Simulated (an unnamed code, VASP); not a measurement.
**One calculation of Ga2O3, two programs**

```xyz
5
Lattice="4.1140 0.0000 0.0000 0.0000 4.1140 0.0000 0.0000 0.0000 4.1140" Properties=species:S:1:pos:R:3 pbc="T T T"
Ga    2.0570    2.0570    2.0570
Ga    0.0000    0.0000    0.0000
O     2.0570    0.0000    0.0000
O     0.0000    2.0570    0.0000
O     0.0000    0.0000    2.0570
```

Alike in both runs: task relaxation of cell and atoms; functional PBE; k mesh 4 × 4 × 4; occupations gaussian, width 0.1 eV; collinear spin.

```csv
,VASP,unnamed code
version,VASP 6.6.1,unnamed code
potentials or method,"VASP PAW PBE potentials, release 64 (Ga_d, O), cutoff 600 eV","scalar-relativistic, plane waves, PAW"
valence electrons in the cell,44,44
```

|  | VASP | unnamed code | unnamed code less VASP |
| --- | --- | --- | --- |
| gap on the k mesh at the Fermi level, each at its own relaxed structure (eV) | none | none | - |
| net moment per atom (μB) | 0.00 | 0.00 | 0.000 |
| relaxed volume (Å³/atom) | 11.18 | 11.16 | -0.024 |
| relaxed cell length with the largest relative difference (Å) | 3.824 | 3.821 | -0.0028 |

A gap of «none» marks a metal or a gap that the smearing closes. The unnamed code's warnings: seeded moment not kept.

The k mesh is coarse, so the values compare programs but aren't converged. Noted on VASP's run: the volume moved by over 15 %.

How long it took:

|  | VASP | unnamed code |
| --- | --- | --- |
| wall time | not given | 30 s |
| run on | 1 core | 1 thread |
| processor | AMD EPYC 7R13 (Zen 3) | Intel Xeon Platinum 8259CL (Skylake/Cascade Lake) |
| launch command | `mpirun -np 1 vasp_std > vasp.out` | `dft run input.yaml --threads 1 --pin off --max-ram 2560MiB --backend cpu --events-out ev --progress --plain --runs-dir out` |

Each time is that of a single run on a host shared with other jobs, which can slow it. The unnamed code's time covers its whole relaxation, of 8 steps. The unnamed code was a development build. These times show the scale of the cost.
